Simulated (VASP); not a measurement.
Ga3Sb:

```
Ga Sb
1.0
    -2.16630    2.23550    4.78378
     2.17681   -2.15945    4.75405
     2.13162    2.12477   -4.74929
Ga Sb
3 1
Direct
  0.73349 0.24705 0.48655
  0.27834 0.74675 0.53601
  0.52464 0.50643 0.04302
  0.99214 0.02016 0.99531
```

Base run:

```yaml
Program: VASP 6.6.1
Functional: PBEsol
Potentials_or_basis: VASP PAW PBE potentials, release 64 (Ga_d, Sb)
Cutoff: 520 eV
k_mesh: 6 × 6 × 6
Occupations: gaussian, width 0.1 eV
Spin: no spin polarisation
```

Its results: band gap on the k mesh zero (band 22 reaches 7.53 eV, above the bottom of band 23 at 3.97 eV); pressure -3.0 GPa; largest force 0.331 eV/Å.

**Question.** The run is repeated on the same cell with these changes: k mesh from 6 × 6 × 6 to 2 × 2 × 2. What comes out?

**Answer.** Band gap on the k mesh zero (band 22 reaches 7.59 eV, above the bottom of band 23 at 5.41 eV); pressure 2.3 GPa; largest force 0.366 eV/Å.

Caveats: some runs use coarse meshes; the PAW data sets were made with another functional, which shifts forces and pressure a little; spin-orbit coupling is left out, which moves the levels of the heavy elements.

Of two timed runs behind this (PBEsol single point; inputs of 4 atoms), the shorter took 68 s of wall time and the longer 12 min, on one MPI rank of Intel Xeon Platinum 8259CL (Skylake/Cascade Lake). Launch command: `mpirun -np 1 vasp_std > vasp.out`. The hosts were shared with other jobs.
